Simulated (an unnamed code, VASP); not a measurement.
# Se in VASP and in the unnamed code

```xyz
3
Lattice="4.3662 0.0000 0.0000 -2.1831 3.7812 0.0000 0.0000 0.0000 4.9536" Properties=species:S:1:pos:R:3 pbc="T T T"
Se    1.6910    2.9289    0.0000
Se   -0.4921    0.8523    3.3024
Se    0.9841    0.0000    1.6512
```

Alike in both runs: task relaxation of cell and atoms; functional RPBE; dispersion D3(BJ); k mesh 7 × 7 × 6; occupations fermi-dirac, width 0.05 eV; no spin polarisation.

```csv
,VASP,unnamed code
version,VASP 6.6.1,unnamed code
potentials or method,"VASP PAW PBE potentials, release 64 (Se)",unnamed-code PAW
plane-wave cutoff (eV),600,420
valence electrons in the cell,18,48
```

VASP gave:

- relaxed volume (Å³/atom): 18.47
- relaxed cell length with the largest relative difference (Å): 3.477

Q: What did the unnamed code give for the same quantities?

A: Relaxed volume (Å³/atom): 18.82; relaxed cell length with the largest relative difference (Å): 3.542.

VASP's potentials were made for PBE, not for RPBE. VASP's potentials hold 18 valence electrons a cell and the unnamed code's 48, so a difference there can come from the potentials and not from the codes.

Noted on VASP's run: the volume moved by over 15 %. Noted on the unnamed code's run: the volume moved by over 15 %; odd divisions of the mesh miss points on the zone boundary, where band edges often lie, so the gap on the mesh can be too wide; the plane-wave basis is chosen anew once the cell has moved, so the energies of steps on either side of that aren't comparable.

Time and hardware:

- unnamed code: 98 s of wall time on 2 threads of an Intel Xeon at 2.5 GHz (Skylake/Cascade Lake), started by `dft run input.yaml --threads 2 --pin off --max-ram 5632MiB --backend cpu --events-out ev --progress --plain --runs-dir out`.

Each run was timed once on a shared host, so it is rough. The unnamed code's time covers its whole relaxation, of 10 steps. The unnamed code was a development build. These times show the scale of the cost.
